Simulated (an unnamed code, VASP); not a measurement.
Al2Cu in VASP and in the unnamed code

```
CELL_PARAMETERS angstrom
-2.99541 2.99541 2.40612
2.99541 -2.99541 2.40612
2.99541 2.99541 -2.40612
ATOMIC_POSITIONS crystal
Al 0.84054 0.65946 0.50000
Al 0.65946 0.15946 0.81892
Al 0.34054 0.84054 0.18108
Al 0.15946 0.34054 0.50000
Cu 0.25000 0.25000 0.00000
Cu 0.75000 0.75000 0.00000
```

Alike in both runs: functional r2SCAN; k mesh 10 × 10 × 10; occupations gaussian, width 0.1 eV; no spin polarisation.

The unnamed code relaxed the structure, and its values are those at the end. VASP's run is a single point on that final structure, the one shown.

```csv
,VASP,unnamed code
version,VASP 6.6.1,unnamed code
potentials or method,"VASP PAW PBE potentials, release 64 (Al, Cu)","scalar-relativistic, plane waves, PAW"
plane-wave cutoff (eV),520,500
valence electrons in the cell,34,50
```

```csv
,VASP,unnamed code,unnamed code less VASP
gap on the k mesh at the Fermi level (eV),none,none,-
pressure (GPa),-0.1,0.0,+0.13
```

VASP's potentials were made for PBE, not for r2SCAN. A gap of «none» marks a metal or a gap that the smearing closes. The functional is the same, so the differences come from potentials, cutoffs and numerics. VASP's potentials hold 34 valence electrons a cell and the unnamed code's 50, so a difference there can come from the potentials and not from the codes.

Cost of the runs:

|  | VASP | unnamed code |
| --- | --- | --- |
| wall time | not given | 71 s |
| run on | 1 core | 1 thread |
| processor | Intel Xeon 6975P-C (Granite Rapids) | Intel Xeon 6975P-C (Granite Rapids) |
| launch command | `mpirun -np 1 vasp_std > vasp.out` | `dft run input.yaml --threads 1 --pin off --max-ram 2560MiB --backend cpu --events-out ev --progress --plain --runs-dir out` |

Each time is that of a single run on a shared host, so it is rough. The unnamed code's time covers its whole relaxation, of 5 steps. The unnamed code was a development build. These times show the scale of the cost.
